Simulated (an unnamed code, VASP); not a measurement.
Ga2SeS3 in VASP and in the unnamed code

```xyz
12
Lattice="3.7163 -0.0003 -0.0294 0.0001 6.2594 -0.0205 -0.1402 -0.0613 14.3676" Properties=species:S:1:pos:R:3 pbc="T T T"
Ga    3.6224    2.0799    1.5932
Ga    1.7649    5.2151    1.5999
Ga    3.6418    2.0876    4.0670
Ga    1.7841    5.2230    4.0716
Se    3.7215   -0.5897    9.0342
Se    1.8624    3.4637    9.1205
S     3.7359   -0.5660   11.0742
S     1.8820    3.6141   11.1547
S     1.7558    1.0515    0.5484
S     3.6145    4.1818    0.5291
S     1.7922    1.0668    5.1583
S     3.6506    4.1960    5.1293
```

Change from the starting cell: cell x2, atoms moved at random (sigma 0.1 Å) and cell strained at random (1.5 %), then relaxed without symmetry.

Alike in both runs: functional PBE; k mesh 6 × 4 × 2; occupations gaussian, width 0.2 eV; no spin polarisation.

The unnamed code relaxed the structure, and its values are those at the end. VASP's run is a single point on that final structure, the one shown.

|  | VASP | unnamed code |
| --- | --- | --- |
| version | VASP 6.6.1 | unnamed code |
| potentials or method | VASP PAW PBE potentials, release 64 (Ga_d, Se, S) | scalar-relativistic, plane waves, PAW |
| plane-wave cutoff (eV) | 520 | 420 |
| valence electrons in the cell | 100 | 120 |

```csv
,VASP,unnamed code,unnamed code less VASP
gap on the k mesh at the Fermi level (eV),0.81,0.78,-0.025
least direct gap on the mesh (eV),0.84,0.82,-0.025
pressure (GPa),0.0,0.0,+0.04
rms of the force components (eV/Å),0.010,0.002,-0.0078
```

VASP's potentials hold 100 valence electrons a cell and the unnamed code's 120, so a difference there can come from the potentials and not from the codes.

Run times:

- unnamed code: 263 s of wall time on 4 threads of an Intel Xeon Platinum 8259CL (Skylake/Cascade Lake), started by `dft run input.yaml --threads 4 --pin off --max-ram 10240MiB --backend cpu --events-out ev --progress --plain --runs-dir out`.

Each time is that of a single run on a host shared with other jobs, which can slow it. The unnamed code's time covers its whole relaxation, of 11 steps. The unnamed code was a development build.
